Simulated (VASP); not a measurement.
Wanted: the native input for a VASP 6.6.1 run.

| Item | Value |
| --- | --- |
| Task | single point |
| Functional | PBE |
| Potentials or basis | VASP PAW PBE potentials, release 64 (Tb_3, S), 4f in core |
| Cutoff | 500 eV |
| k mesh | 8 × 8 × 8 |
| Occupations | gaussian, width 0.1 eV |
| Spin | no spin polarisation |
| Dipole correction | no |
| Further INCAR settings | ALGO = Normal; EDIFF = 1e-06; NBANDS = 29 |

The structure of Tb4S lies in POSCAR:

```
Tb4S
1.0
   -3.5841302364      3.5841302364      3.3080156451
    3.5841302364     -3.5841302364      3.3080156451
    3.5841302364      3.5841302364     -3.3080156451
Tb S
4 1
Direct
    0.7548764573      0.7548764573      0.5097529145
    0.2451235427      0.2451235427      0.4902470855
    0.7548764573      0.2451235427      0.0000000000
    0.2451235427      0.7548764573      0.0000000000
    0.5000000000      0.5000000000      0.0000000000
```

The cell was generated, and may not be a known phase.

These files were run (other wordings do the same):

INCAR

```
  ALGO = Normal
  EDIFF = 1E-6
  ENCUT = 500
  GGA = PE
  GGA_COMPAT = F
  ISIF = 2
  ISMEAR = 0
  LASPH = T
  LCHARG = F
  LMAXMIX = 6
  LREAL = F
  LWAVE = F
  NBANDS = 29
  NELM = 200
  PREC = Accurate
  SIGMA = 0.1
```

KPOINTS

```
k-points
0
Gamma
  8 8 8
```

Potentials or basis: VASP PAW PBE potentials, release 64 (Tb_3, S), 4f in core.

Run with:

```bash
$ cat potpaw_PBE.64/Tb_3/POTCAR potpaw_PBE.64/S/POTCAR > POTCAR
$ mpirun -np 1 vasp_std > vasp.out
```

It gave:

```json
{"Pressure": "0.2 GPa", "Largest force": "0.027 eV/Å", "Band gap on the k mesh": "zero (bands 21 and 22 overlap by 0.78 eV)"}
```

Caveat: spin-orbit coupling is left out, which moves the levels of the heavy elements; the 4f electrons are frozen in the core, so they carry no moment and show no levels; the run has no spin polarisation.

It took 6.4 min on 1 thread of AMD EPYC 7R43 64-Core Processor (Zen 3), on a shared host, peak memory 0.42 GiB.
